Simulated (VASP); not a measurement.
# Os (Im-3m) in VASP: a series of runs

Runs on Os. Level: r2SCAN. Tasks: single point, relaxation of cell and atoms.

Everything below comes from runs of VASP 6.6.1. Logs are shortened: lines on timing, memory, paths and dates and some standing lists are left out, and cuts for length are marked.

### Step 1. The cell of the first run

The structure is cubic, space group Im-3m (No. 229). Conventional cell: a = 3.071 Å, b = 3.071 Å, c = 3.071 Å, α = 90.00°, β = 90.00°, γ = 90.00°. Within 3.5 Å of Os (site symmetry m-3m) lie 14 Os at 2.66 to 3.07 Å.

This isn't the form of Os at room conditions, which is hcp.

### Step 2. Single point, r2SCAN

Input file POSCAR:

```
Os
1.0
   -1.5356926492      1.5356926492      1.5356926492
    1.5356926492     -1.5356926492      1.5356926492
    1.5356926492      1.5356926492     -1.5356926492
Os
1
Direct
    0.0000000000      0.0000000000      0.0000000000
```

Input file INCAR.step1:

```
PREC = Accurate ; ENCUT = 520
ISMEAR = -1 ; SIGMA = 0.1
LREAL = False ; LASPH = True
NELM = 80 ; NBANDS = 10
GGA = PE ; ALGO = Normal
EDIFF = 1E-4 ; LWAVE = True
LCHARG = False
```

Input file INCAR.step2:

```
PREC = Accurate ; ENCUT = 520
EDIFF = 1E-6 ; ISMEAR = -1
SIGMA = 0.1 ; LREAL = False
LASPH = True ; NELM = 80
ALGO = Normal ; ISIF = 2
LWAVE = False ; LCHARG = False
METAGGA = R2SCAN ; LMIXTAU = True
NBANDS = 10 ; ISTART = 1
```

Input file KPOINTS:

```
regular mesh
0
Gamma
  24 24 24
```

Potentials or basis: VASP PAW PBE potentials, release 64 (Os).

Command:

```console
$ cat potpaw_PBE.64/Os/POTCAR > POTCAR
$ cp INCAR.step1 INCAR
$ mpirun -np 1 vasp_std > vasp.out
$ cp INCAR.step2 INCAR
$ mpirun -np 1 vasp_std > vasp.out
```

OUTCAR:

```text
PREC = Accurate
   ENCUT = 520
   EDIFF = 1E-6
   ISMEAR = -1
   LREAL = False
   LASPH = True
   NELM = 80
   ISIF = 2
   METAGGA = R2SCAN
   ISTART = 1

 ion  position               nearest neighbor table
   1  0.000  0.000  0.000-

  LATTYP: Found a body centered cubic cell.
 ALAT       =     3.0713852984

  Lattice vectors:

 A1 = (  -1.5356926492,   1.5356926492,   1.5356926492)
 A2 = (   1.5356926492,  -1.5356926492,   1.5356926492)
 A3 = (   1.5356926492,   1.5356926492,  -1.5356926492)

Analysis of symmetry for initial positions (statically):
=====================================================================
 Subroutine PRICEL returns:
 Original cell was already a primitive cell.

 Routine SETGRP: Setting up the symmetry group for a
 body centered cubic supercell.

 Subroutine GETGRP returns: Found 48 space group operations
 (whereof 48 operations were pure point group operations)
 out of a pool of 48 trial point group operations.

The static configuration has the point symmetry O_h .

Analysis of symmetry for dynamics (positions and initial velocities):
=====================================================================
 Subroutine PRICEL returns:
 Original cell was already a primitive cell.

 Routine SETGRP: Setting up the symmetry group for a
 body centered cubic supercell.

 Subroutine GETGRP returns: Found 48 space group operations
 (whereof 48 operations were pure point group operations)
 out of a pool of 48 trial point group operations.

The dynamic configuration has the point symmetry O_h .

 Subroutine INISYM returns: Found 48 space group operations
 (whereof 48 operations are pure point group operations),
 and found     1 'primitive' translations

----------------------------------------------------------------------------------------

                                     Primitive cell

  volume of cell :      14.4868

  direct lattice vectors                    reciprocal lattice vectors
    -1.535692649  1.535692649  1.535692649     0.000000000  0.325585982  0.325585982
     1.535692649 -1.535692649  1.535692649     0.325585982  0.000000000  0.325585982
     1.535692649  1.535692649 -1.535692649     0.325585982  0.325585982  0.000000000

  length of vectors
     2.659897693  2.659897693  2.659897693     0.460448112  0.460448112  0.460448112

  position of ions in fractional coordinates (direct lattice)
     0.000000000  0.000000000  0.000000000

  ion indices of the primitive-cell ions
   primitive index   ion index
                 1           1

----------------------------------------------------------------------------------------

 KPOINTS: regular mesh

Automatic generation of k-mesh.
 Grid dimensions read from file:
 generate k-points for:   24   24   24

 Generating k-lattice:

  Cartesian coordinates                     Fractional coordinates (reciprocal lattice)
     0.000000000  0.013566083  0.013566083     0.041666667  0.000000000  0.000000000
     0.013566083  0.000000000  0.013566083     0.000000000  0.041666667  0.000000000
     0.013566083  0.013566083  0.000000000     0.000000000  0.000000000  0.041666667

  Length of vectors
     0.019185338  0.019185338  0.019185338

  Shift w.r.t. Gamma in fractional coordinates (k-lattice)
     0.000000000  0.000000000  0.000000000

 Subroutine IBZKPT returns following result:
 ===========================================

 Found    413 irreducible k-points:

 Following reciprocal coordinates:
            Coordinates               Weight
  0.000000  0.000000  0.000000      1.000000
  0.041667  0.000000  0.000000     12.000000
  0.083333  0.000000  0.000000     12.000000
  0.125000  0.000000  0.000000     12.000000
  0.166667  0.000000  0.000000     12.000000
  0.208333  0.000000  0.000000     12.000000
[... 16 lines left out ...]
  0.416667  0.041667  0.000000     48.000000
  0.458333  0.041667 -0.000000     48.000000
 [... further k-points ...]
   k-points           NKPTS =    413   k-points in BZ     NKDIM =    413   number of bands    NBANDS=     10
   number of dos      NEDOS =    301   number of ions     NIONS =      1
   total plane-waves  NPLWV =   8000
   dimension x,y,z NGX =    20 NGY =   20 NGZ =   20
   dimension x,y,z NGXF=    40 NGYF=   40 NGZF=   40
   ions per type =               1
   NGX,Y,Z   is equivalent  to a cutoff of  12.50, 12.50, 12.50 a.u.
   NGXF,Y,Z  is equivalent  to a cutoff of  25.00, 25.00, 25.00 a.u.
 SYSTEM =  unknown system
   PREC   = accura    normal or accurate (medium, high low for compatibility)
   ISTART =      1    job   : 0-new  1-cont  2-samecut
   ICHARG =      0    charge: 1-file 2-atom 10-const
   ISPIN  =      1    spin polarized calculation?
   LNONCOLLINEAR =      F non collinear calculations
   LSORBIT =      F    spin-orbit coupling
   LASPH  =      T    aspherical Exc in radial PAW
   ENCUT  =  520.0 eV  38.22 Ry    6.18 a.u.   4.95  4.95  4.95*2*pi/ulx,y,z
   NELM   =     80;   NELMIN=  2; NELMDL=  0     # of ELM steps
   EDIFF  = 0.1E-05   stopping-criterion for ELM
   LREAL  =      F    real-space projection
   EDIFFG = 0.1E-04   stopping-criterion for IOM
   NSW    =      0    number of steps for IOM
   IBRION =     -1    ionic relax: 0-MD 1-quasi-New 2-CG
   NFREE  =      0    steps in history (QN), initial steepest desc. (CG)
   ISIF   =      2    stress and relaxation
   ISYM   =      2    0-nonsym 1-usesym 2-fastsym
   POTIM  = 0.5000    time-step for ionic-motion
   TEBEG  =    0.0;   TEEND  =   0.0 temperature during run
   PSTRESS=    0.0 pullay stress
   NELECT =       8.0000    total number of electrons
   NUPDOWN=      -1.0000    fix difference up-down
   EMIN   =  10.00;   EMAX   =-10.00  energy-range for DOS
   EFERMI =   0.00;   METHOD = LEGACY
   ISMEAR =    -1;   SIGMA  =   0.10  broadening in eV -4-tet -1-fermi 0-gaus
   EFERMI_NEDOS =   21; number of points for ismear=-14 and -15
   IALGO  =     38    algorithm
   IMIX   =      4    mixing-type and parameters
     AMIX     =   0.40;   BMIX     =  1.00
     AMIX_MAG =   1.60;   BMIX_MAG =  1.00
  volume/ion in A,a.u.               =      14.49        97.76
  Fermi-wavevector in a.u.,A,eV,Ry     =   1.343117  2.538123 24.544412  1.803963
  Thomas-Fermi vector in A             =   2.471217
   LORBIT       =      0    0 simple, 1 ext, 2 COOP (PROOUT), +10 PAW based schemes
   METAGGA = R2SCAN    functional components
   LHFCALC =     F    Hartree Fock is set to
   AEXX    =    0.0000 exact exchange contribution
   IVDW    =     0    specifies the selected vdW correction
   LEPSILON=     F    determine dielectric tensor
   LRPA    =     F    only Hartree local field effects (RPA)
 non-spin polarized calculation
  energy-cutoff  :      520.00
  volume of cell :       14.49
 maximum number of plane-waves:       403
   NGX =  9   NGY =  9   NGZ =  9

 number of electron       8.0000001 magnetization

 Free energy of the ion-electron system (eV)
  ---------------------------------------------------
  ext. energy  EPLUGINS =         0.00000000
  ---------------------------------------------------
  free energy    TOTEN  =       -52.09998699 eV

  energy without entropy =      -52.05829559  energy(sigma->0) =      -52.07914129

 E-fermi :   9.0728     XC(G=0): -15.1497

 val. band max:        9.0712140571   @ k =   0.1250   0.1250   0.0833
 cond. band min:       9.0731844197   @ k =   0.3750   0.0833   0.0833
 fundamental gap:      0.0019703627
 Fermi energy:         9.0727812122

 k-point     1 :       0.0000    0.0000    0.0000
  band No.  band energies     occupation
      1      -2.3668      2.00000
      2       5.5139      2.00000
      3       5.5139      2.00000
      4       5.5139      2.00000
      5       9.0246      1.23650
      6       9.0246      1.23649
      7      26.0869      0.00000
      8      26.0869      0.00000
      9      26.0869      0.00000
     10      38.4356      0.00000

 k-point     2 :       0.0417    0.0000    0.0000
  band No.  band energies     occupation
      1      -2.2795      2.00000
      2       5.4689      2.00000
      3       5.5096      2.00000
      4       5.5943      2.00000
      5       8.9576      1.51953
      6       9.0270      1.22491
      7      26.1489      0.00000
      8      26.2295      0.00000
      9      26.2442      0.00000
     10      37.3872      0.00000

 k-point     3 :       0.0833    0.0000    0.0000
  band No.  band energies     occupation
      1      -2.0222      2.00000
      2       5.3394      2.00000
      3       5.4906      2.00000
      4       5.8338      2.00000
      5       8.7846      1.89390
      6       9.0358      1.18306
      7      26.3102      0.00000
      8      26.6510      0.00000
      9      26.6638      0.00000
     10      35.7905      0.00000

 k-point     4 :       0.1250    0.0000    0.0000
  band No.  band energies     occupation
      1      -1.6105      2.00000
      2       5.1399      2.00000
      3       5.4428      2.00000
      4       6.2269      2.00000
      5       8.5763      1.98614
      6       9.0544      1.09189
      7      26.4860      0.00000
      8      27.1765      0.00000
      9      27.3339      0.00000
     10      34.4046      0.00000
[... 222 lines left out ...]
 k-point    22 :       0.3750    0.0417    0.0000
  band No.  band energies     occupation
      1       1.0814      2.00000
      2       3.5649      2.00000
      3       6.9838      2.00000
      4       8.8928      1.71619
      5       9.6263      0.00786
      6      11.3877      0.00000
      7      20.4358      0.00000
      8      22.9742      0.00000
      9      28.4798      0.00000
     10      35.2939      0.00000

 k-point    23 :       0.4167    0.0417    0.0000
  band No.  band energies     occupation
      1       1.0587      2.00000
      2       3.4472      2.00000
      3       7.7595      2.00000
      4       8.9486      1.55167
      5       9.7673      0.00192
      6      12.0627      0.00000
      7      19.2200      0.00000
      8      22.5076      0.00000
      9      27.4530      0.00000
     10      35.0092      0.00000

 k-point    24 :       0.4583    0.0417   -0.0000
  band No.  band energies     occupation
      1       1.0337      2.00000
      2       3.3873      2.00000
      3       8.3148      1.99898
      4       8.8738      1.75939
      5       9.8870      0.00058
      6      12.4483      0.00000
      7      18.5119      0.00000
      8      22.2671      0.00000
      9      26.8905      0.00000
     10      34.7035      0.00000

 [... further k-points ...]
[... 5 lines left out ...]
  --------------------------------------------------------------------------------------
  -------------------------------------------------------------------------------------
  Total        0.0992641      0.0992641      0.0992641      0.0000000      0.0000000      0.0000000
  in kB       10.9781701     10.9781701     10.9781701      0.0000000      0.0000000      0.0000000
  external PRESSURE =      10.9781701 kB  Pullay stress =       0.0000000 kB

 VOLUME and BASIS-vectors are now :
 -----------------------------------------------------------------------------
  energy-cutoff  :      520.00
  volume of cell :       14.49
      direct lattice vectors                 reciprocal lattice vectors
    -1.535692649  1.535692649  1.535692649     0.000000000  0.325585982  0.325585982
     1.535692649 -1.535692649  1.535692649     0.325585982  0.000000000  0.325585982
     1.535692649  1.535692649 -1.535692649     0.325585982  0.325585982  0.000000000

 POSITION                                       TOTAL-FORCE (eV/Angst)
 -----------------------------------------------------------------------------------
      0.00000      0.00000      0.00000         0.000000     -0.000000      0.000000
 -----------------------------------------------------------------------------------
    total drift:                                0.000000     -0.000000     -0.000000

  FREE ENERGIE OF THE ION-ELECTRON SYSTEM (eV)
  ---------------------------------------------------
  free  energy   TOTEN  =       -52.0999869861 eV

  energy  without entropy=      -52.0582955886  energy(sigma->0) =      -52.07914129
```

It took 2.8 min on 1 thread of Oxide Virtual Turin-like, shared host; peak memory 0.14 GiB.

What came out:

```
Free energy            : -52.1000 eV
Pressure               : 1.1 GPa
Band gap on the k mesh : zero (bands 4 and 5 overlap by 4.77 eV)
```

Caveat: the PAW data sets were made with another functional, which shifts forces and pressure a little; spin-orbit coupling is left out, which moves the levels of the heavy elements.

### Step 3. Relaxation of cell and atoms, r2SCAN

This run uses another cell than the first one, of 13.99 Å³/atom.

Input file POSCAR:

```
Os
1.0
   -1.5179840853      1.5179840853      1.5179840853
    1.5179840853     -1.5179840853      1.5179840853
    1.5179840853      1.5179840853     -1.5179840853
Os
1
Direct
    0.0000000000      0.0000000000      0.0000000000
```

Input file INCAR.step1:

```
SYSTEM = Os
ALGO = Normal
EDIFF = 1E-4
ENCUT = 600
GGA = PE
ISMEAR = -1
LASPH = .True.
LCHARG = .False.
LREAL = .False.
LWAVE = .True.
NELM = 80
PREC = Accurate
SIGMA = 0.1
```

Input file INCAR.step2:

```
SYSTEM = Os
ALGO = Normal
EDIFF = 1E-7
EDIFFG = -0.01
ENCUT = 600
IBRION = 2
ISIF = 3
ISMEAR = -1
ISTART = 1
LASPH = .True.
LCHARG = .False.
LMIXTAU = .True.
LREAL = .False.
LWAVE = .False.
METAGGA = R2SCAN
NELM = 80
NSW = 80
PREC = Accurate
SIGMA = 0.1
```

Input file KPOINTS:

```
k-points
0
Gamma
  14 14 14
  0 0 0
```

Potentials or basis: VASP PAW PBE potentials, release 64 (Os).

Command:

```console
$ cat potpaw_PBE.64/Os/POTCAR > POTCAR
$ cp INCAR.step1 INCAR
$ mpirun -np 1 vasp_std > vasp.out
$ cp INCAR.step2 INCAR
$ mpirun -np 1 vasp_std > vasp.out
```

It took 4 min on 1 thread of Oxide Virtual Turin-like, shared host; peak memory 0.13 GiB.

Results (log left out):

```
Free energy                           : -52.0975 eV
Relaxed volume                        : 14.54 Å³/atom
Relaxed cell                          : a = 2.663 Å, b = 2.663 Å, c = 2.663 Å, α = 109.47°, β = 109.47°, γ = 109.47°
Space group after relaxing (to 0.1 Å) : Im-3m (No. 229)
Energy gained by relaxing             : 26.3 meV/atom
Ionic steps                           : 4
Pressure after relaxing               : -0.1 GPa
Band gap on the k mesh                : zero (bands 4 and 5 overlap by 4.44 eV)
```

Step by step:
```
step  energy change (eV)  largest force (eV/Å)  pressure (GPa)  volume (Å³)
   1              0.0000                0.0000           16.17        13.99
   2              0.3575                0.0000          -41.66        17.05
   3             -0.0262                0.0000           -1.10        14.58
   4             -0.0263                0.0000           -0.08        14.54
```

Final structure:
```yaml
crystal:
  lattice:
    - [-1.53750, 1.53750, 1.53750]
    - [1.53750, -1.53750, 1.53750]
    - [1.53750, 1.53750, -1.53750]
  atoms:
    - { symbol: Os, position: [0.00000, 0.00000, 0.00000] }
```

Levels at points of the mesh, in eV from the Fermi level:
```tsv
k point	band 2	band 3	band 4	band 5	band 6	band 7
(0.00, 0.00, 0.00)	-3.53	-3.53	-3.53	-0.02	-0.02	17.03
(0.50, 0.00, 0.00)	-5.67	-0.29	-0.19	0.63	3.25	9.37
(0.50, 0.50, 0.50)	-7.59	2.41	2.41	2.41	8.22	8.22
```

Caveat: the PAW data sets were made with another functional, which shifts forces and pressure a little; spin-orbit coupling is left out, which moves the levels of the heavy elements.

[end of part 1 of 2]
